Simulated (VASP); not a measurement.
SnO2, 6 atoms in the cell. It takes space group Pnnm (No. 58, orthorhombic). Conventional cell: a = 4.650 Å, b = 4.650 Å, c = 3.131 Å, α = 90.00°, β = 90.00°, γ = 90.00°. Sn (site symmetry 2/m) has 6 O at 2.10 Å within 2.8 Å. Within 3.2 Å of O (site symmetry m) lie 4 Sn at 2.10 to 2.99 Å and 12 O at 2.25 to 3.13 Å.  This cell differs from its parent crystal: atoms displaced along a vibrational mode, the cell strained.

| Item | Value |
| --- | --- |
| Program | VASP 6.6.1 |
| Task | single point |
| Functional | PBEsol |
| Potentials or basis | VASP PAW PBE potentials, release 64 (Sn_d, O) |
| Cutoff | 520 eV |
| k mesh | 6 × 6 × 8 |
| Occupations | gaussian, width 0.05 eV |
| Spin | no spin polarisation |
| Dipole correction | no |
| Further INCAR settings | ALGO = Normal; EDIFF = 1e-06; NBANDS = 35 |

Potentials or basis: VASP PAW PBE potentials, release 64 (Sn_d, O).

Run with:

```bash
$ cat potpaw_PBE.64/Sn_d/POTCAR potpaw_PBE.64/O/POTCAR > POTCAR
$ mpirun -np 1 vasp_std > vasp.out
```

Hardware: 1 thread of Intel(R) Xeon(R) Platinum 8259CL CPU @ 2.50GHz (Skylake/Cascade Lake), on a shared host.

Task: Estimate the wall time of this run.

Result: Wall time 2.3 min on 1 thread of Intel(R) Xeon(R) Platinum 8259CL CPU @ 2.50GHz (Skylake/Cascade Lake), on a shared host, peak memory 0.27 GiB. Counts: scf iterations 13, k points 80.
